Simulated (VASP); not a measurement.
# Mg in VASP: single point with PBE+D3(BJ)

Aim: the single point of Mg with PBE+D3(BJ).

Program: VASP 6.6.1. These are calculated values, not measurements. Logs are shortened: lines on timing, memory, paths and dates and some standing lists are left out, and cuts for length are marked.

## 1. The cell of the first run

The cell holds a slab with vacuum, 6 atoms: a = 3.091 Å, b = 3.091 Å, c = 29.627 Å, α = 90.00°, β = 90.00°, γ = 120.00°.

## 2. Single point, PBE+D3(BJ)

Contents of INCAR:

```
PREC = Accurate ; ENCUT = 520
EDIFF = 1E-6 ; ISMEAR = 1
SIGMA = 0.1 ; LREAL = False
LASPH = True ; NELM = 120
ALGO = Normal ; ISIF = 2
LWAVE = False ; LCHARG = False
LDIPOL = True ; IDIPOL = 3
DIPOL = 0.5 0.5 0.455 ; GGA = PE
IVDW = 12 ; NBANDS = 15
GGA_COMPAT = False ; NELMDL = -8
```

Contents of KPOINTS:

```
regular mesh
0
Gamma
  12 12 1
```

Contents of POSCAR:

```
Mg
1.0
    3.0912747273      0.0000000000      0.0000000000
   -1.5456373637      2.6771224439      0.0000000000
    0.0000000000      0.0000000000     29.6265766303
Mg
6
Direct
    0.3333333333      0.6666666667      0.2362743454
    0.6666666667      0.3333333333      0.3247655521
    0.3333333333      0.6666666667      0.4113147579
    0.6666666667      0.3333333333      0.4975195023
    0.3333333333      0.6666666667      0.5845467265
    0.6666666667      0.3333333333      0.6740362774
```

Potentials or basis: VASP PAW PBE potentials, release 64 (Mg).

Run with:

```
$ cat potpaw_PBE.64/Mg/POTCAR > POTCAR
$ mpirun -np 1 vasp_std > vasp.out
```

OUTCAR:

```text
PREC = Accurate
   ENCUT = 520
   EDIFF = 1E-6
   ISMEAR = 1
   LREAL = False
   LASPH = True
   NELM = 120
   ISIF = 2
   GGA = PE
   IVDW = 12
   NELMDL = -8
 IVDW          = 12

 ion  position               nearest neighbor table
   1  0.333  0.667  0.236-   2 3.17   2 3.17   2 3.17
   2  0.667  0.333  0.325-   3 3.12   3 3.12   3 3.12   1 3.17   1 3.17   1 3.17
   3  0.333  0.667  0.411-   4 3.12   4 3.12   4 3.12   2 3.12   2 3.12   2 3.12
   4  0.667  0.333  0.498-   3 3.12   3 3.12   3 3.12   5 3.14   5 3.14   5 3.14
   5  0.333  0.667  0.585-   4 3.14   4 3.14   4 3.14   6 3.20   6 3.20   6 3.20
   6  0.667  0.333  0.674-   5 3.20   5 3.20   5 3.20

  LATTYP: Found a hexagonal cell.
 ALAT       =     3.0912747273
 C/A-ratio  =     9.5839351866

  Lattice vectors:

 A1 = (   3.0912747273,   0.0000000000,   0.0000000000)
 A2 = (  -1.5456373637,   2.6771224439,   0.0000000000)
 A3 = (   0.0000000000,   0.0000000000,  29.6265766303)

Analysis of symmetry for initial positions (statically):
=====================================================================
 Subroutine PRICEL returns:
 Original cell was already a primitive cell.

 Routine SETGRP: Setting up the symmetry group for a
 hexagonal supercell.

 Subroutine GETGRP returns: Found  6 space group operations
 (whereof  6 operations were pure point group operations)
 out of a pool of 24 trial point group operations.

The static configuration has the point symmetry C_3v.

Analysis of symmetry for dynamics (positions and initial velocities):
=====================================================================
 Subroutine PRICEL returns:
 Original cell was already a primitive cell.

 Routine SETGRP: Setting up the symmetry group for a
 hexagonal supercell.

 Subroutine GETGRP returns: Found  6 space group operations
 (whereof  6 operations were pure point group operations)
 out of a pool of 24 trial point group operations.

The dynamic configuration has the point symmetry C_3v.

 Subroutine INISYM returns: Found  6 space group operations
 (whereof  6 operations are pure point group operations),
 and found     1 'primitive' translations

----------------------------------------------------------------------------------------

                                     Primitive cell

  volume of cell :     245.1813

  direct lattice vectors                    reciprocal lattice vectors
     3.091274727  0.000000000  0.000000000     0.323491145  0.186767699  0.000000000
    -1.545637364  2.677122444  0.000000000     0.000000000  0.373535399  0.000000000
     0.000000000  0.000000000 29.626576630     0.000000000  0.000000000  0.033753478

  length of vectors
     3.091274727  3.091274727 29.626576630     0.373535399  0.373535399  0.033753478

  position of ions in fractional coordinates (direct lattice)
     0.333333333  0.666666667  0.236274345
     0.666666667  0.333333333  0.324765552
     0.333333333  0.666666667  0.411314758
     0.666666667  0.333333333  0.497519502
     0.333333333  0.666666667  0.584546727
     0.666666667  0.333333333  0.674036277

  ion indices of the primitive-cell ions
   primitive index   ion index
                 1           1
                 2           2
                 3           3
                 4           4
                 5           5
                 6           6

----------------------------------------------------------------------------------------

 KPOINTS: regular mesh

Automatic generation of k-mesh.
 Grid dimensions read from file:
 generate k-points for:   12   12    1

 Generating k-lattice:

  Cartesian coordinates                     Fractional coordinates (reciprocal lattice)
     0.026957595  0.015563975  0.000000000     0.083333333 -0.000000000  0.000000000
     0.000000000  0.031127950  0.000000000     0.000000000  0.083333333  0.000000000
     0.000000000  0.000000000  0.033753478     0.000000000  0.000000000  1.000000000

  Length of vectors
     0.031127950  0.031127950  0.033753478

  Shift w.r.t. Gamma in fractional coordinates (k-lattice)
     0.000000000  0.000000000  0.000000000

 Subroutine IBZKPT returns following result:
 ===========================================

 Found     19 irreducible k-points:

 Following reciprocal coordinates:
            Coordinates               Weight
  0.000000  0.000000  0.000000      1.000000
  0.083333 -0.000000  0.000000      6.000000
  0.166667 -0.000000  0.000000      6.000000
  0.250000 -0.000000  0.000000      6.000000
  0.333333 -0.000000  0.000000      6.000000
  0.416667 -0.000000  0.000000      6.000000
[... 11 lines left out ...]
  0.333333  0.250000  0.000000     12.000000
  0.333333  0.333333  0.000000      2.000000
   k-points           NKPTS =     19   k-points in BZ     NKDIM =     19   number of bands    NBANDS=     15
   number of dos      NEDOS =    301   number of ions     NIONS =      6
   total plane-waves  NPLWV = 129024
   dimension x,y,z NGX =    24 NGY =   24 NGZ =  224
   dimension x,y,z NGXF=    48 NGYF=   48 NGZF=  448
   ions per type =               6
   NGX,Y,Z   is equivalent  to a cutoff of  12.91, 12.91, 12.57 a.u.
   NGXF,Y,Z  is equivalent  to a cutoff of  25.81, 25.81, 25.14 a.u.
 SYSTEM =  unknown system
   PREC   = accura    normal or accurate (medium, high low for compatibility)
   ISTART =      0    job   : 0-new  1-cont  2-samecut
   ICHARG =      2    charge: 1-file 2-atom 10-const
   ISPIN  =      1    spin polarized calculation?
   LNONCOLLINEAR =      F non collinear calculations
   LSORBIT =      F    spin-orbit coupling
   LASPH  =      T    aspherical Exc in radial PAW
   ENCUT  =  520.0 eV  38.22 Ry    6.18 a.u.   5.75  5.75 55.09*2*pi/ulx,y,z
   NELM   =    120;   NELMIN=  2; NELMDL= -8     # of ELM steps
   EDIFF  = 0.1E-05   stopping-criterion for ELM
   LREAL  =      F    real-space projection
   EDIFFG = 0.1E-04   stopping-criterion for IOM
   NSW    =      0    number of steps for IOM
   IBRION =     -1    ionic relax: 0-MD 1-quasi-New 2-CG
   NFREE  =      0    steps in history (QN), initial steepest desc. (CG)
   ISIF   =      2    stress and relaxation
   ISYM   =      2    0-nonsym 1-usesym 2-fastsym
   POTIM  = 0.5000    time-step for ionic-motion
   TEBEG  =    0.0;   TEEND  =   0.0 temperature during run
   PSTRESS=    0.0 pullay stress
   NELECT =      12.0000    total number of electrons
   NUPDOWN=      -1.0000    fix difference up-down
   EMIN   =  10.00;   EMAX   =-10.00  energy-range for DOS
   EFERMI =   0.00;   METHOD = LEGACY
   ISMEAR =     1;   SIGMA  =   0.10  broadening in eV -4-tet -1-fermi 0-gaus
   EFERMI_NEDOS =   21; number of points for ismear=-14 and -15
   IALGO  =     38    algorithm
   IMIX   =      4    mixing-type and parameters
     AMIX     =   0.40;   BMIX     =  1.00
     AMIX_MAG =   1.60;   BMIX_MAG =  1.00
  volume/ion in A,a.u.               =      40.86       275.76
  Fermi-wavevector in a.u.,A,eV,Ry     =   0.598834  1.131631  4.879072  0.358602
  Thomas-Fermi vector in A             =   1.650087
   LORBIT       =      0    0 simple, 1 ext, 2 COOP (PROOUT), +10 PAW based schemes
   GGA     = PE    functional components
   LHFCALC =     F    Hartree Fock is set to
   AEXX    =    0.0000 exact exchange contribution
   IVDW    =    12    specifies the selected vdW correction
   LEPSILON=     F    determine dielectric tensor
   LRPA    =     F    only Hartree local field effects (RPA)
 non-spin polarized calculation
 Methfessel and Paxton  Order N= 1 SIGMA  =   0.10
  energy-cutoff  :      520.00
  volume of cell :      245.18
 maximum number of plane-waves:      6636
 NGX is ok and might be reduce to    24

 dipolmoment           0.000000      0.000000      0.000941 electrons x Angstroem

 number of electron      12.0000000 magnetization

 dipolmoment           0.000000      0.000000     -0.000443 electrons x Angstroem

 Free energy of the ion-electron system (eV)
  ---------------------------------------------------
  ext. energy  EPLUGINS =         0.00000000
  ---------------------------------------------------
  free energy    TOTEN  =        -8.37495121 eV

  energy without entropy =       -8.37432549  energy(sigma->0) =       -8.37474263

 E-fermi :  -0.1253     XC(G=0):  -5.1531

 val. band max:       -0.1383393525   @ k =   0.3333   0.3333   0.0000
 cond. band min:      -0.0827102087   @ k =   0.3333   0.1667   0.0000
 fundamental gap:      0.0556291438
 Fermi energy:        -0.1253212269

 k-point     1 :       0.0000    0.0000    0.0000
  band No.  band energies     occupation
      1      -7.2407      2.00000
      2      -6.7999      2.00000
      3      -6.1542      2.00000
      4      -5.2787      2.00000
      5      -4.1770      2.00000
      6      -2.7903      2.00000
      7      -1.5763      2.00000
      8       0.1476     -0.00078
      9       1.6362     -0.00000
     10       2.8284      0.00000
     11       3.3435      0.00000
     12       4.2974      0.00000
     13       4.3238      0.00000
     14       6.0688      0.00000
     15       6.0889      0.00000

 k-point     2 :       0.0833   -0.0000    0.0000
  band No.  band energies     occupation
      1      -7.0947      2.00000
      2      -6.6544      2.00000
      3      -6.0095      2.00000
      4      -5.1351      2.00000
      5      -4.0346      2.00000
      6      -2.6484      2.00000
      7      -1.4412      2.00000
      8       0.2838     -0.00000
      9       1.7719     -0.00000
     10       2.9666      0.00000
     11       3.4858      0.00000
     12       4.4341      0.00000
     13       4.4631      0.00000
     14       6.1979      0.00000
     15       6.2214      0.00000

 k-point     3 :       0.1667   -0.0000    0.0000
  band No.  band energies     occupation
      1      -6.6581      2.00000
      2      -6.2194      2.00000
      3      -5.5769      2.00000
      4      -4.7057      2.00000
      5      -3.6090      2.00000
      6      -2.2254      2.00000
      7      -1.0358      2.00000
      8       0.6882     -0.00000
      9       2.1727      0.00000
     10       3.3753      0.00000
     11       3.9099      0.00000
     12       4.8337      0.00000
     13       4.8740      0.00000
     14       6.5324      0.00000
     15       6.5590      0.00000

 k-point     4 :       0.2500   -0.0000    0.0000
  band No.  band energies     occupation
      1      -5.9353      2.00000
      2      -5.4992      2.00000
      3      -4.8608      2.00000
      4      -3.9953      2.00000
      5      -2.9060      2.00000
      6      -1.5306      2.00000
      7      -0.3606      2.00436
      8       1.3341     -0.00000
      9       2.7830      0.00000
     10       3.9578      0.00000
     11       4.2258      0.00000
     12       4.4568      0.00000
     13       4.7412      0.00000
     14       5.0066      0.00000
     15       5.4631      0.00000
[... 217 lines left out ...]
 k-point    17 :       0.2500    0.2500    0.0000
  band No.  band energies     occupation
      1      -3.3842      2.00000
      2      -2.9589      2.00000
      3      -2.3398      2.00000
      4      -1.5070      2.00000
      5      -0.4841      2.00000
      6       0.6078     -0.00000
      7       1.4445     -0.00000
      8       1.8231     -0.00000
      9       1.9407      0.00000
     10       1.9953      0.00000
     11       2.2595      0.00000
     12       2.3843      0.00000
     13       2.5877      0.00000
     14       3.5789      0.00000
     15       3.8700      0.00000

 k-point    18 :       0.3333    0.2500    0.0000
  band No.  band energies     occupation
      1      -2.0068      2.00000
      2      -1.5934      2.00000
      3      -1.0046      2.00000
      4      -0.4326      2.00012
      5      -0.2343      2.06422
      6      -0.0600      0.11490
      7       0.7681     -0.00000
      8       0.9356     -0.00000
      9       1.0791     -0.00000
     10       1.4458     -0.00000
     11       1.7604     -0.00000
     12       2.5271      0.00000
     13       2.7608      0.00000
     14       2.8890      0.00000
     15       3.3597      0.00000

 k-point    19 :       0.3333    0.3333    0.0000
  band No.  band energies     occupation
      1      -0.6288      2.00000
      2      -0.4846      2.00000
      3      -0.4830      2.00001
      4      -0.2263      2.05227
      5      -0.1461      1.34267
      6      -0.1383      1.21828
      7       0.3595     -0.00000
      8       0.3712     -0.00000
      9       0.3873     -0.00000
     10       1.1549     -0.00000
     11       2.0691      0.00000
     12       2.0715      0.00000
     13       2.1576      0.00000
     14       2.9545      0.00000
     15       2.9562      0.00000

------------------------ aborting loop because EDIFF is reached ----------------------------------------

 vacuum level on the upper side and lower side of the slab       (xc-potential included)        -0.172        -0.166

 Edisp (eV)   -1.55772

 E8    (eV) :    -0.6963

  FORCE on cell =-STRESS in cart. coord.  units (eV):
  Direction    XX          YY          ZZ          XY          YZ          ZX
  --------------------------------------------------------------------------------------
  -------------------------------------------------------------------------------------
  Total       0.27582     0.27582    -0.06076    -0.00000     0.00000    -0.00000
  in kB       1.80240     1.80240    -0.39705    -0.00000     0.00000    -0.00000
  external pressure =        1.07 kB  Pullay stress =        0.00 kB

 VOLUME and BASIS-vectors are now :
 -----------------------------------------------------------------------------
  energy-cutoff  :      520.00
  volume of cell :      245.18
      direct lattice vectors                 reciprocal lattice vectors
     3.091274727  0.000000000  0.000000000     0.323491145  0.186767699  0.000000000
    -1.545637364  2.677122444  0.000000000     0.000000000  0.373535399  0.000000000
     0.000000000  0.000000000 29.626576630     0.000000000  0.000000000  0.033753478

 POSITION                                       TOTAL-FORCE (eV/Angst)
 -----------------------------------------------------------------------------------
     -0.00000      1.78475      7.00000        -0.000000     -0.000000     -0.018779
      1.54564      0.89237      9.62169        -0.000000      0.000000      0.021539
     -0.00000      1.78475     12.18585         0.000000      0.000000     -0.007871
      1.54564      0.89237     14.73980         0.000000     -0.000000      0.027035
     -0.00000      1.78475     17.31812        -0.000000     -0.000000     -0.003608
      1.54564      0.89237     19.96939        -0.000000     -0.000000     -0.018316
 -----------------------------------------------------------------------------------
    total drift:                               -0.000000      0.000000      0.000008

  FREE ENERGIE OF THE ION-ELECTRON SYSTEM (eV)
  ---------------------------------------------------
  free  energy   TOTEN  =        -9.9326761622 eV

  energy  without entropy=       -9.9320504408  energy(sigma->0) =       -9.93246759

 vacuum level on the upper side and lower side of the slab         3.444         3.451
```

Run time: 2.9 min. Hardware: 1 thread of Intel Xeon (Emerald Rapids), shared host; peak memory 0.37 GiB.

Results:

```yaml
Free_energy: -9.9327 eV
Largest_force: 0.027 eV/Å
Band_gap_on_the_k_mesh: zero (bands 6 and 7 overlap by 2.18 eV)
Dispersion_energy_per_atom: -0.260 eV
```

Forces in eV/Å, atoms in the order of the input:
```
Mg   0.000  0.000 -0.019
Mg   0.000  0.000  0.022
Mg   0.000  0.000 -0.008
Mg   0.000  0.000  0.027
Mg   0.000  0.000 -0.004
Mg   0.000  0.000 -0.018
```

The gap in the log of VASP goes by the Fermi energy; the results here count the filled bands.